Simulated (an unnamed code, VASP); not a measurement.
# Si in VASP and in the unnamed code

```
Si
1.0
     2.66565    0.00000    0.00000
    -1.33282    2.30852    0.00000
     0.00000    0.00000    4.49643
Si
2
Direct
  0.33333 0.66667 0.25000
  0.66667 0.33333 0.75000
```

Alike in both runs: functional LDA; k mesh 13 × 13 × 7; occupations fermi-dirac, width 0.1 eV; no spin polarisation.

The unnamed code relaxed the structure, and its values are those at the end. VASP's run is a single point on that final structure, the one shown.

```csv
,VASP,unnamed code
version,VASP 6.6.1,unnamed code
potentials or method,"VASP PAW LDA potentials, release 64 (Si), cutoff 520 eV","plane waves (420 eV) with PAW, scalar-relativistic"
valence electrons in the cell,8,8
```

VASP gave:

| Quantity | Value |
| --- | --- |
| pressure (GPa) | 0.1 |

Estimate the unnamed code's values.

pressure (GPa): 0.0.

LDA's correlation is that of Perdew and Zunger in VASP and of Perdew and Wang (1992) in the unnamed code.
